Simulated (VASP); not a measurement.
# Ir (Pm-3n) in VASP: single point with r2SCAN

Aim: the single point of Ir with r2SCAN.

Everything below comes from runs of VASP 6.6.1. Logs are shortened: lines on timing, memory, paths and dates and some standing lists are left out, and cuts for length are marked.

## (1) The cell of the first run

The structure is cubic, space group Pm-3n (No. 223). Conventional cell: a = 4.909 Å, b = 4.909 Å, c = 4.909 Å, α = 90.00°, β = 90.00°, γ = 90.00°. Within 3.6 Å of Ir (site symmetry m-3) lie 12 Ir at 2.74 Å. Within 3.2 Å of Ir (site symmetry -4m2) lie 14 Ir at 2.45 to 3.01 Å.

## (2) Single point, r2SCAN

POSCAR

```
Ir
1.0
    4.9090416321      0.0000000000      0.0000000000
    0.0000000000      4.9090416321      0.0000000000
    0.0000000000      0.0000000000      4.9090416321
Ir
8
Direct
    0.0000000000      1.0000000000      0.0000000000
    0.5000000000      0.5000000000      0.5000000000
    0.2500000000      0.0000000000      0.5000000000
    0.7500000000      0.0000000000      0.5000000000
    0.5000000000      0.2500000000      0.0000000000
    0.5000000000      0.7500000000      0.0000000000
    1.0000000000      0.5000000000      0.2500000000
    0.0000000000      0.5000000000      0.7500000000
```

INCAR.step1

```
PREC = Accurate ; ENCUT = 620
ISMEAR = -1 ; SIGMA = 0.1
LREAL = False ; LASPH = True
NELM = 120 ; NBANDS = 78
GGA = PE ; ALGO = Normal
EDIFF = 1E-5 ; LWAVE = True
LCHARG = False ; GGA_COMPAT = False
```

INCAR.step2

```
PREC = Accurate ; ENCUT = 620
EDIFF = 1E-6 ; ISMEAR = -1
SIGMA = 0.1 ; LREAL = False
LASPH = True ; NELM = 120
ALGO = Normal ; ISIF = 2
LWAVE = False ; LCHARG = True
METAGGA = R2SCAN ; LMIXTAU = True
LELF = True ; LVHAR = True
NBANDS = 78 ; ISTART = 1
GGA_COMPAT = False
```

KPOINTS

```
regular mesh
0
Gamma
  5 5 5
```

Potentials or basis: VASP PAW PBE potentials, release 64 (Ir_sv_GW).

Command:

```bash
$ cat potpaw_PBE.64/Ir_sv_GW/POTCAR > POTCAR
$ cp INCAR.step1 INCAR
$ mpirun -np 1 vasp_std > vasp.out
$ cp INCAR.step2 INCAR
$ mpirun -np 1 vasp_std > vasp.out
```

OUTCAR:

```text
PREC = Accurate
   ENCUT = 620
   EDIFF = 1E-6
   ISMEAR = -1
   LREAL = False
   LASPH = True
   NELM = 120
   ISIF = 2
   METAGGA = R2SCAN
   ISTART = 1

 ion  position               nearest neighbor table
   1  0.000  0.000  0.000-   3 2.74   4 2.74   5 2.74   6 2.74   7 2.74   8 2.74   3 2.74   4 2.74
                             7 2.74   8 2.74   5 2.74   6 2.74
   2  0.500  0.500  0.500-   3 2.74   4 2.74   5 2.74   6 2.74   7 2.74   8 2.74   5 2.74   6 2.74
                             3 2.74   4 2.74   7 2.74   8 2.74
   3  0.250  0.000  0.500-   4 2.45   4 2.45   1 2.74   1 2.74   2 2.74   2 2.74   8 3.01   5 3.01
                             5 3.01   6 3.01   6 3.01   7 3.01   8 3.01   7 3.01
   4  0.750  0.000  0.500-   3 2.45   3 2.45   1 2.74   1 2.74   2 2.74   2 2.74   8 3.01   5 3.01
                             5 3.01   6 3.01   6 3.01   7 3.01   8 3.01   7 3.01
   5  0.500  0.250  0.000-   6 2.45   6 2.45   1 2.74   2 2.74   2 2.74   1 2.74   8 3.01   4 3.01
                             3 3.01   4 3.01   3 3.01   7 3.01   7 3.01   8 3.01
   6  0.500  0.750  0.000-   5 2.45   5 2.45   1 2.74   2 2.74   2 2.74   1 2.74   8 3.01   4 3.01
                             3 3.01   4 3.01   3 3.01   7 3.01   7 3.01   8 3.01
   7  0.000  0.500  0.250-   8 2.45   8 2.45   1 2.74   2 2.74   1 2.74   2 2.74   3 3.01   4 3.01
                             5 3.01   3 3.01   4 3.01   6 3.01   5 3.01   6 3.01
   8  0.000  0.500  0.750-   7 2.45   7 2.45   1 2.74   2 2.74   1 2.74   2 2.74   3 3.01   4 3.01
                             5 3.01   3 3.01   4 3.01   6 3.01   5 3.01   6 3.01

  LATTYP: Found a simple cubic cell.
 ALAT       =     4.9090416321

  Lattice vectors:

 A1 = (   4.9090416321,   0.0000000000,   0.0000000000)
 A2 = (   0.0000000000,   4.9090416321,   0.0000000000)
 A3 = (   0.0000000000,   0.0000000000,   4.9090416321)

Analysis of symmetry for initial positions (statically):
=====================================================================
 Subroutine PRICEL returns:
 Original cell was already a primitive cell.

 Routine SETGRP: Setting up the symmetry group for a
 simple cubic supercell.

 Subroutine GETGRP returns: Found 48 space group operations
 (whereof 24 operations were pure point group operations)
 out of a pool of 48 trial point group operations.

The static configuration has the point symmetry T_h .
 The point group associated with its full space group is O_h .

Analysis of symmetry for dynamics (positions and initial velocities):
=====================================================================
 Subroutine PRICEL returns:
 Original cell was already a primitive cell.

 Routine SETGRP: Setting up the symmetry group for a
 simple cubic supercell.
[... 112 lines left out ...]
   TEBEG  =    0.0;   TEEND  =   0.0 temperature during run
   PSTRESS=    0.0 pullay stress
   NELECT =     136.0000    total number of electrons
   NUPDOWN=      -1.0000    fix difference up-down
   EMIN   =  10.00;   EMAX   =-10.00  energy-range for DOS
   EFERMI =   0.00;   METHOD = LEGACY
   ISMEAR =    -1;   SIGMA  =   0.10  broadening in eV -4-tet -1-fermi 0-gaus
   EFERMI_NEDOS =   21; number of points for ismear=-14 and -15
   IALGO  =     38    algorithm
   IMIX   =      4    mixing-type and parameters
     AMIX     =   0.40;   BMIX     =  1.00
     AMIX_MAG =   1.60;   BMIX_MAG =  1.00
  volume/ion in A,a.u.               =      14.79        99.79
  Fermi-wavevector in a.u.,A,eV,Ry     =   1.714975  3.240833 40.016621  2.941139
  Thomas-Fermi vector in A             =   2.792433
   LORBIT       =      0    0 simple, 1 ext, 2 COOP (PROOUT), +10 PAW based schemes
   METAGGA = R2SCAN    functional components
   LHFCALC =     F    Hartree Fock is set to
   AEXX    =    0.0000 exact exchange contribution
   IVDW    =     0    specifies the selected vdW correction
   LEPSILON=     F    determine dielectric tensor
   LRPA    =     F    only Hartree local field effects (RPA)
 non-spin polarized calculation
  energy-cutoff  :      620.00
  volume of cell :      118.30
 maximum number of plane-waves:      4164
 NGX is ok and might be reduce to    40

 number of electron     135.9999997 magnetization

 Free energy of the ion-electron system (eV)
  ---------------------------------------------------
  ext. energy  EPLUGINS =         0.00000000
  ---------------------------------------------------
  free energy    TOTEN  =      -419.05218971 eV

  energy without entropy =     -418.66952863  energy(sigma->0) =     -418.86085917

 E-fermi :  11.9162     XC(G=0): -15.5393

 val. band max:       11.9149503897   @ k =   0.4000   0.4000   0.0000
 cond. band min:      11.9614167927   @ k =   0.4000   0.4000   0.4000
 fundamental gap:      0.0464664030
 Fermi energy:        11.9162158725

 k-point     1 :       0.0000    0.0000    0.0000
  band No.  band energies     occupation
      1     -83.0667      2.00000
      2     -83.0588      2.00000
      3     -82.8779      2.00000
      4     -82.8688      2.00000
      5     -82.8688      2.00000
      6     -82.7819      2.00000
[... 799 lines left out ...]
     77      14.0235      0.00000
     78      14.0561      0.00000

------------------------ aborting loop because EDIFF is reached ----------------------------------------

  FORCE on cell =-STRESS in cart. coord.  units (eV):
  Direction    XX          YY          ZZ          XY          YZ          ZX
  --------------------------------------------------------------------------------------
  -------------------------------------------------------------------------------------
  Total       -0.5774709     -0.5774709     -0.5774709     -0.0000000      0.0000000      0.0000000
  in kB       -7.8207883     -7.8207883     -7.8207883     -0.0000000      0.0000000      0.0000000
  external PRESSURE =      -7.8207883 kB  Pullay stress =       0.0000000 kB

 VOLUME and BASIS-vectors are now :
 -----------------------------------------------------------------------------
  energy-cutoff  :      620.00
  volume of cell :      118.30
      direct lattice vectors                 reciprocal lattice vectors
     4.909041632  0.000000000  0.000000000     0.203705748  0.000000000  0.000000000
     0.000000000  4.909041632  0.000000000     0.000000000  0.203705748  0.000000000
     0.000000000  0.000000000  4.909041632     0.000000000  0.000000000  0.203705748

 POSITION                                       TOTAL-FORCE (eV/Angst)
 -----------------------------------------------------------------------------------
      0.00000      0.00000      0.00000        -0.000000     -0.000000     -0.000000
      2.45452      2.45452      2.45452        -0.000000     -0.000000     -0.000000
      1.22726      0.00000      2.45452         0.000000     -0.000000     -0.000000
      3.68178      0.00000      2.45452        -0.000000      0.000000      0.000000
      2.45452      1.22726      0.00000         0.000000     -0.000000      0.000000
      2.45452      3.68178      0.00000         0.000000      0.000000     -0.000000
      0.00000      2.45452      1.22726         0.000000      0.000000      0.000000
      0.00000      2.45452      3.68178        -0.000000     -0.000000     -0.000000
 -----------------------------------------------------------------------------------
    total drift:                                0.000000     -0.000000      0.000000

  FREE ENERGIE OF THE ION-ELECTRON SYSTEM (eV)
  ---------------------------------------------------
  free  energy   TOTEN  =      -419.0521897064 eV

  energy  without entropy=     -418.6695286279  energy(sigma->0) =     -418.86085917
```

OSZICAR.step1:

```text
N       E                     dE             d eps       ncg     rms          rms(c)
DAV:   1     0.183772115448E+04    0.18377E+04   -0.10904E+05  1664   0.217E+03
DAV:   2     0.151341880881E+02   -0.18226E+04   -0.17852E+04  1796   0.660E+02
DAV:   3    -0.765981283403E+02   -0.91732E+02   -0.87337E+02  1900   0.136E+02
DAV:   4    -0.794423131301E+02   -0.28442E+01   -0.26793E+01  1874   0.201E+01
DAV:   5    -0.795277819116E+02   -0.85469E-01   -0.83202E-01  1826   0.277E+00    0.190E+02
DAV:   6    -0.721418909387E+02    0.73859E+01   -0.19540E+01  1668   0.179E+01    0.992E+01
DAV:   7    -0.734623769988E+02   -0.13205E+01   -0.11835E+01  1778   0.152E+01    0.269E+01
DAV:   8    -0.716084511233E+02    0.18539E+01   -0.97757E+00  1884   0.101E+01    0.125E+01
DAV:   9    -0.714227574335E+02    0.18569E+00   -0.78010E-01  1678   0.438E+00    0.255E+00
DAV:  10    -0.714207651398E+02    0.19923E-02   -0.54317E-02  1884   0.856E-01    0.167E+00
DAV:  11    -0.714196657627E+02    0.10994E-02   -0.31224E-03  1746   0.306E-01    0.613E-01
DAV:  12    -0.714194847889E+02    0.18097E-03   -0.12822E-03  1862   0.149E-01    0.387E-01
DAV:  13    -0.714194356335E+02    0.49155E-04   -0.19666E-04  1644   0.777E-02    0.502E-02
DAV:  14    -0.714194366355E+02   -0.10020E-05   -0.90297E-06   950   0.151E-02
   1 F= -.71419437E+02 E0= -.71221808E+02  d E =-.395258E+00
```

Run time: 3.9 min. Hardware: 1 thread of Intel Xeon 6975P-C (Granite Rapids), shared host; peak memory 0.3 GiB.

What came out:

| Quantity | Value |
| --- | --- |
| Free energy | -419.0522 eV |
| Pressure | -0.8 GPa |
| Band gap on the k mesh | zero (bands 68 and 69 overlap by 0.53 eV) |

Caveat: the PAW data sets were made with another functional, which shifts forces and pressure a little; spin-orbit coupling is left out, which moves the levels of the heavy elements.

The gap in the log of VASP goes by the Fermi energy; the results here count the filled bands.